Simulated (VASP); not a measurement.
# Ga24BN24Cl3 in VASP: single point with PBE+D3(BJ)

Aim: the single point of Ga24BN24Cl3 with PBE+D3(BJ).

All numbers are computed with VASP 6.6.1; they aren't measurements. Logs are shortened: lines on timing, memory, paths and dates and some standing lists are left out, and cuts for length are marked.

**1. The cell of the first run**

The cell holds a slab with vacuum, 52 atoms: a = 9.567 Å, b = 10.370 Å, c = 19.182 Å, α = 90.00°, β = 90.00°, γ = 90.00°.

**2. Single point, PBE+D3(BJ)**

INCAR

```
SYSTEM = Ga24BN24Cl3
ALGO     = Normal         ! electronic algorithm
EDIFF    = 1E-6           ! SCF threshold, eV
ENCUT    = 520            ! plane-wave cutoff, eV
GGA      = PE             ! functional
GGA_COMPAT= .FALSE.      
ISIF     = 2              ! what is computed and relaxed
ISMEAR   = 0              ! smearing method
IVDW     = 12             ! dispersion correction
LASPH    = .TRUE.         ! aspherical terms in the spheres
LCHARG   = .FALSE.        ! write CHGCAR
LREAL    = Auto         
LWAVE    = .FALSE.        ! write WAVECAR
NBANDS   = 260            ! bands
NELM     = 120            ! most SCF steps
NELMDL   = -8           
PREC     = Accurate       ! precision mode
SIGMA    = 0.03           ! smearing width, eV
```

KPOINTS

```
k-points
0
G
  1 1 1
  0 0 0
```

POSCAR

```
Ga24BN24Cl3
1.0
    9.5670000000      0.0000000000      0.0000000000
    0.0000000000     10.3700000000      0.0000000000
    0.0000000000      0.0000000000     19.1823400000
Ga N B Cl
24 24 1 3
Direct
    0.1666670000      0.0000000000      0.1303280000
    0.0000000000      0.2500000000      0.1783190000
   -0.0028714132      0.0032261897      0.2816706698
    0.1675717763      0.2677945558      0.3112064801
    0.1666670000      0.5000000000      0.1303280000
    0.0000000000      0.7500000000      0.1783190000
   -0.0002220206      0.5033941224      0.2816894018
    0.1675442817      0.7652832772      0.3119855245
    0.5000000000      0.0000000000      0.1303280000
    0.3333330000      0.2500000000      0.1783190000
    0.3247116755      0.0037800032      0.2759387444
    0.5020031942      0.2662408873      0.3149741551
    0.5000000000      0.5000000000      0.1303280000
    0.3333330000      0.7500000000      0.1783190000
    0.3337264654      0.5054773436      0.2812529565
    0.5032918507      0.7478549266      0.3306606622
    0.8333330000      0.0000000000      0.1303280000
    0.6666670000      0.2500000000      0.1783190000
    0.6697323582      0.0041762325      0.2785408593
    0.8321264073      0.2682658193      0.3104373342
    0.8333330000      0.5000000000      0.1303280000
    0.6666670000      0.7500000000      0.1783190000
    0.6661055160      0.5066794366      0.2807612254
    0.8306164941      0.7650980396      0.3125860007
    0.1666670000      0.1885000000      0.1303280000
    0.0000000000      0.4385000000      0.1783190000
   -0.0000188182      0.1889784131      0.2811526748
    0.1672371897      0.4424630190      0.3216470646
    0.1666670000      0.6885000000      0.1303280000
    0.0000000000      0.9385000000      0.1783190000
   -0.0006670590      0.6893634733      0.2815198394
    0.1649008909      0.9411277188      0.3202828441
    0.5000000000      0.1885000000      0.1303280000
    0.3333330000      0.4385000000      0.1783190000
    0.3349387246      0.1878289452      0.2807707036
    0.5002041909      0.4418986370      0.3196040297
    0.5000000000      0.6885000000      0.1303280000
    0.3333330000      0.9385000000      0.1783190000
    0.3375846132      0.6929981185      0.2820817555
    0.4982304723      0.9442043705      0.3309571424
    0.8333330000      0.1885000000      0.1303280000
    0.6666670000      0.4385000000      0.1783190000
    0.6664884374      0.1885702916      0.2779023030
    0.8321712461      0.4427602590      0.3212737081
    0.8333330000      0.6885000000      0.1303280000
    0.6666670000      0.9385000000      0.1783190000
    0.6637523269      0.6940484705      0.2775123842
    0.8305955800      0.9411704901      0.3226396280
    0.4708648517      0.9936247865      0.3983282922
    0.3502335259      0.9324009400      0.4589372495
    0.5652144026      0.6876511479      0.4366840137
    0.5471318075      1.1451665981      0.4311865692
```

Potentials or basis: VASP PAW PBE potentials, release 64 (Ga_d, N, B, Cl).

Started as:

```console
> cat potpaw_PBE.64/Ga_d/POTCAR potpaw_PBE.64/N/POTCAR potpaw_PBE.64/B/POTCAR potpaw_PBE.64/Cl/POTCAR > POTCAR
> mpirun -np 1 vasp_gam > vasp.out
```

OUTCAR:

```text
SYSTEM = Ga24BN24Cl3
   EDIFF = 1E-6
   ENCUT = 520
   GGA = PE
   ISIF = 2
   ISMEAR = 0
   IVDW = 12
   LASPH = .TRUE.
   LREAL = Auto
   NELM = 120
   NELMDL = -8
   PREC = Accurate
 IVDW          = 12

 ion  position               nearest neighbor table
   1  0.167  0.000  0.130-  38 1.95  30 1.95  25 1.95
   2  0.000  0.250  0.178-  25 1.95  41 1.95  26 1.95  27 2.07
   3  0.997  0.003  0.282-  32 1.88  48 1.89  27 1.93  30 2.09
   4  0.168  0.268  0.311-  28 1.82  27 1.89  35 1.90
   5  0.167  0.500  0.130-  34 1.95  26 1.95  29 1.95
   6  0.000  0.750  0.178-  29 1.95  45 1.95  30 1.95  31 2.08
   7  1.000  0.503  0.282-  44 1.88  28 1.89  31 1.93  26 2.09
   8  0.168  0.765  0.312-  32 1.83  39 1.88  31 1.88
   9  0.500  0.000  0.130-  38 1.95  46 1.95  33 1.95
  10  0.333  0.250  0.178-  25 1.95  33 1.95  34 1.95  35 2.07
  11  0.325  0.004  0.276-  32 1.87  35 1.91  38 1.99  40 2.06
  12  0.502  0.266  0.315-  36 1.82  43 1.91  35 1.91  52 2.59
  13  0.500  0.500  0.130-  34 1.95  42 1.95  37 1.95
  14  0.333  0.750  0.178-  29 1.95  37 1.95  38 1.95  39 2.08
  15  0.334  0.505  0.281-  36 1.87  28 1.89  39 1.95  34 2.09
  16  0.503  0.748  0.331-  39 1.92  47 1.93  40 2.04  51 2.21
  17  0.833  0.000  0.130-  46 1.95  30 1.95  41 1.95
[... 17 lines left out ...]
  35  0.335  0.188  0.281-   4 1.90  12 1.91  11 1.91  10 2.07
  36  0.500  0.442  0.320-  12 1.82  15 1.87  23 1.88
  37  0.500  0.688  0.130-  14 1.95  22 1.95  13 1.95
  38  0.333  0.938  0.178-   1 1.95   9 1.95  14 1.95  11 1.99
  39  0.338  0.693  0.282-   8 1.88  16 1.92  15 1.95  14 2.08
  40  0.498  0.944  0.331-  49 1.41  19 2.02  16 2.04  11 2.06
  41  0.833  0.188  0.130-  18 1.95   2 1.95  17 1.95
  42  0.667  0.438  0.178-  21 1.95  13 1.95  18 1.95  23 2.09
  43  0.666  0.189  0.278-  20 1.89  12 1.91  19 1.91  18 2.01
  44  0.832  0.443  0.321-  20 1.82   7 1.88  23 1.89
  45  0.833  0.688  0.130-  22 1.95   6 1.95  21 1.95
  46  0.667  0.938  0.178-  17 1.95   9 1.95  22 1.95  19 2.04
  47  0.664  0.694  0.278-  24 1.88  16 1.93  23 1.94  22 1.99
  48  0.831  0.941  0.323-  24 1.84  19 1.87   3 1.89
  49  0.471  0.994  0.398-  40 1.41  50 1.76  52 1.84
  50  0.350  0.932  0.459-  49 1.76
  51  0.565  0.688  0.437-  16 2.21
  52  0.547  0.145  0.431-  49 1.84  12 2.59

  LATTYP: Found a simple orthorhombic cell.
 ALAT       =     9.5670000000
 B/A-ratio  =     1.0839343577
 C/A-ratio  =     2.0050527856

  Lattice vectors:

 A1 = (   9.5670000000,   0.0000000000,   0.0000000000)
 A2 = (   0.0000000000,  10.3700000000,   0.0000000000)
 A3 = (   0.0000000000,   0.0000000000,  19.1823400000)

Analysis of symmetry for initial positions (statically):
=====================================================================
 Subroutine PRICEL returns:
 Original cell was already a primitive cell.

 Routine SETGRP: Setting up the symmetry group for a
 simple orthorhombic supercell.

 Subroutine GETGRP returns: Found  1 space group operations
 (whereof  1 operations were pure point group operations)
 out of a pool of  8 trial point group operations.

The static configuration has the point symmetry C_1 .

Analysis of symmetry for dynamics (positions and initial velocities):
=====================================================================
 Subroutine PRICEL returns:
 Original cell was already a primitive cell.

 Routine SETGRP: Setting up the symmetry group for a
 simple orthorhombic supercell.

 Subroutine GETGRP returns: Found  1 space group operations
 (whereof  1 operations were pure point group operations)
 out of a pool of  8 trial point group operations.

The dynamic configuration has the point symmetry C_1 .

 Subroutine INISYM returns: Found  1 space group operations
 (whereof  1 operations are pure point group operations),
 and found     1 'primitive' translations

----------------------------------------------------------------------------------------

                                     Primitive cell
[... 66 lines left out ...]
   primitive index   ion index
                 1           1
                 2           2
                 3           3
                 4           4
                 5           5
                 6           6
[... 44 lines left out ...]
                51          51
                52          52

----------------------------------------------------------------------------------------

 KPOINTS: k-points

Automatic generation of k-mesh.
 Grid dimensions read from file:
 generate k-points for:    1    1    1

 Generating k-lattice:

  Cartesian coordinates                     Fractional coordinates (reciprocal lattice)
     0.104525975  0.000000000  0.000000000     1.000000000  0.000000000  0.000000000
     0.000000000  0.096432015  0.000000000     0.000000000  1.000000000  0.000000000
     0.000000000  0.000000000  0.052131283     0.000000000  0.000000000  1.000000000

  Length of vectors
     0.104525975  0.096432015  0.052131283

  Shift w.r.t. Gamma in fractional coordinates (k-lattice)
     0.000000000  0.000000000  0.000000000

 Subroutine IBZKPT returns following result:
 ===========================================

 Found      1 irreducible k-points:

 Following reciprocal coordinates:
            Coordinates               Weight
  0.000000  0.000000  0.000000      1.000000
   k-points           NKPTS =      1   k-points in BZ     NKDIM =      1   number of bands    NBANDS=    260
   number of dos      NEDOS =    301   number of ions     NIONS =     52
   total plane-waves  NPLWV = 829440
   dimension x,y,z NGX =    72 NGY =   80 NGZ =  144
   dimension x,y,z NGXF=   144 NGYF=  160 NGZF=  288
   ions per type =              24  24   1   3
   NGX,Y,Z   is equivalent  to a cutoff of  12.51, 12.83, 12.48 a.u.
   NGXF,Y,Z  is equivalent  to a cutoff of  25.02, 25.65, 24.96 a.u.
 SYSTEM =  Ga24BN24Cl3
   PREC   = accura    normal or accurate (medium, high low for compatibility)
   ISTART =      0    job   : 0-new  1-cont  2-samecut
   ICHARG =      2    charge: 1-file 2-atom 10-const
   ISPIN  =      1    spin polarized calculation?
   LNONCOLLINEAR =      F non collinear calculations
   LSORBIT =      F    spin-orbit coupling
   LASPH  =      T    aspherical Exc in radial PAW
   ENCUT  =  520.0 eV  38.22 Ry    6.18 a.u.  17.79 19.28 35.67*2*pi/ulx,y,z
   NELM   =    120;   NELMIN=  2; NELMDL= -8     # of ELM steps
   EDIFF  = 0.1E-05   stopping-criterion for ELM
   LREAL  =      T    real-space projection
   EDIFFG = 0.1E-04   stopping-criterion for IOM
   NSW    =      0    number of steps for IOM
[... 5 lines left out ...]
   TEBEG  =    0.0;   TEEND  =   0.0 temperature during run
   PSTRESS=    0.0 pullay stress
   NELECT =     456.0000    total number of electrons
   NUPDOWN=      -1.0000    fix difference up-down
   EMIN   =  10.00;   EMAX   =-10.00  energy-range for DOS
   EFERMI =   0.00;   METHOD = LEGACY
   ISMEAR =     0;   SIGMA  =   0.03  broadening in eV -4-tet -1-fermi 0-gaus
   EFERMI_NEDOS =   21; number of points for ismear=-14 and -15
   IALGO  =     38    algorithm
   IMIX   =      4    mixing-type and parameters
     AMIX     =   0.40;   BMIX     =  1.00
     AMIX_MAG =   1.60;   BMIX_MAG =  1.00
  volume/ion in A,a.u.               =      36.60       246.97
  Fermi-wavevector in a.u.,A,eV,Ry     =   1.016821  1.921513 14.067396  1.033924
  Thomas-Fermi vector in A             =   2.150186
   LORBIT       =      0    0 simple, 1 ext, 2 COOP (PROOUT), +10 PAW based schemes
   GGA     = PE    functional components
   LHFCALC =     F    Hartree Fock is set to
   AEXX    =    0.0000 exact exchange contribution
   IVDW    =    12    specifies the selected vdW correction
   LEPSILON=     F    determine dielectric tensor
   LRPA    =     F    only Hartree local field effects (RPA)
 non-spin polarized calculation
 Gauss-broadening in eV      SIGMA  =   0.03
  energy-cutoff  :      520.00
  volume of cell :     1903.08
 maximum number of plane-waves:     25614
 NGX is ok and might be reduce to    70
   NGX = 35   NGY = 39   NGZ = 71

 number of electron     455.9999958 magnetization

 Free energy of the ion-electron system (eV)
  ---------------------------------------------------
  ext. energy  EPLUGINS =         0.00000000
  ---------------------------------------------------
  free energy    TOTEN  =      -287.09948376 eV

  energy without entropy =     -287.09948376  energy(sigma->0) =     -287.09948376

 E-fermi :  -1.6338     XC(G=0):  -4.5498

 val. band max:       -1.7761885327   @ k =   0.0000   0.0000   0.0000
 cond. band min:      -0.9951033685   @ k =   0.0000   0.0000   0.0000
 fundamental gap:      0.7810851641
 Fermi energy:        -1.6337885001

 k-point     1 :       0.0000    0.0000    0.0000
  band No.  band energies     occupation
      1     -19.0676      2.00000
      2     -18.0372      2.00000
      3     -17.9389      2.00000
      4     -17.7219      2.00000
      5     -17.6794      2.00000
      6     -17.6550      2.00000
[... 232 lines left out ...]
    239       1.3386      0.00000
    240       1.9124      0.00000
 [bands above 240 left out]

------------------------ aborting loop because EDIFF is reached ----------------------------------------

 Edisp (eV)   -8.45053

 E8    (eV) :    -3.5333

  FORCE on cell =-STRESS in cart. coord.  units (eV):
  Direction    XX          YY          ZZ          XY          YZ          ZX
  --------------------------------------------------------------------------------------
  -------------------------------------------------------------------------------------
  Total      14.95992    -4.59946   -12.60669     0.21880    -6.44495     0.02562
  in kB      12.59458    -3.87223   -10.61342     0.18420    -5.42593     0.02157
  external pressure =       -0.63 kB  Pullay stress =        0.00 kB

 VOLUME and BASIS-vectors are now :
 -----------------------------------------------------------------------------
  energy-cutoff  :      520.00
  volume of cell :     1903.08
      direct lattice vectors                 reciprocal lattice vectors
     9.567000000  0.000000000  0.000000000     0.104525975  0.000000000  0.000000000
     0.000000000 10.370000000  0.000000000     0.000000000  0.096432015  0.000000000
     0.000000000  0.000000000 19.182340000     0.000000000  0.000000000  0.052131283

 POSITION                                       TOTAL-FORCE (eV/Angst)
 -----------------------------------------------------------------------------------
      1.59450      0.00000      2.50000        -0.318036      1.763173      1.691808
      0.00000      2.59250      3.42058        -0.055738     -0.835505     -1.582262
      9.53953      0.03346      5.40310         0.002355      0.000082      0.028350
      1.60316      2.77703      5.96967         0.002447      0.011456      0.009964
      1.59450      5.18500      2.50000         0.019648      1.582937      1.772252
      0.00000      7.77750      3.42058        -0.087825     -0.960120     -1.520037
[... 44 lines left out ...]
      5.40741      7.13094      8.37662        -0.007626      0.009121     -0.012595
      5.23441      1.50538      8.27117        -0.017768     -0.037326     -0.010102
 -----------------------------------------------------------------------------------
    total drift:                               -0.001265      0.007714     -0.003219

  FREE ENERGIE OF THE ION-ELECTRON SYSTEM (eV)
  ---------------------------------------------------
  free  energy   TOTEN  =      -295.5500111415 eV

  energy  without entropy=     -295.5500111415  energy(sigma->0) =     -295.55001114
```

Wall time 52 min (1 thread of Intel Xeon 8259CL, shared host); peak memory 1.6 GiB.

What came out:

```
Free energy                : -295.5500 eV
Largest force              : 2.464 eV/Å
Band gap on the k mesh     : 0.78 eV
Dispersion energy per atom : -0.163 eV
```

Forces in eV/Å, atoms in the order of the input:
```
Ga  -0.318  1.763  1.692
Ga  -0.056 -0.836 -1.582
Ga   0.002  0.000  0.028
Ga   0.002  0.011  0.010
Ga   0.020  1.583  1.772
Ga  -0.088 -0.960 -1.520
Ga   0.003  0.003  0.022
Ga  -0.008  0.028 -0.009
Ga   0.131  1.820  1.557
Ga   0.133 -0.697 -1.507
Ga  -0.035 -0.004  0.008
Ga  -0.002  0.051 -0.018
Ga   0.032  1.684  1.718
Ga   0.320 -1.176 -1.193
Ga   0.016 -0.015  0.027
Ga   0.003 -0.011  0.014
Ga   0.174  1.764  1.691
Ga  -0.038 -0.724 -1.618
Ga   0.037 -0.015  0.005
Ga   0.005  0.020  0.000
Ga  -0.052  1.657  1.723
Ga  -0.198 -1.042 -1.399
Ga  -0.004 -0.010  0.025
Ga  -0.002  0.023  0.008
N    0.052 -0.636  0.564
N    0.037 -0.272 -0.861
N   -0.006  0.002  0.015
N   -0.002 -0.013 -0.014
N    0.001 -0.384  0.659
N   -0.021 -0.254 -0.854
N    0.005 -0.009  0.011
N    0.007 -0.023 -0.015
N   -0.088 -0.675  0.503
N   -0.062 -0.253 -0.903
N    0.009 -0.005  0.023
N   -0.003 -0.020 -0.013
N   -0.107 -0.439  0.482
N    0.248 -0.330 -0.622
N   -0.011  0.003  0.016
N   -0.006 -0.010  0.004
N    0.048 -0.616  0.501
N    0.021 -0.258 -0.976
N   -0.009  0.002  0.018
N   -0.004 -0.016 -0.013
N    0.115 -0.461  0.540
N   -0.307 -0.247 -0.523
N    0.013  0.000  0.006
N   -0.003 -0.016 -0.015
B   -0.042  0.017  0.081
Cl   0.061  0.026 -0.045
Cl  -0.008  0.009 -0.013
Cl  -0.018 -0.037 -0.010
```

Caveat: the k points lie up to 0.66 Å⁻¹ apart; there is no dipole correction, which matters where the two faces differ; semilocal functionals underestimate gaps, and a narrow one can read as zero.
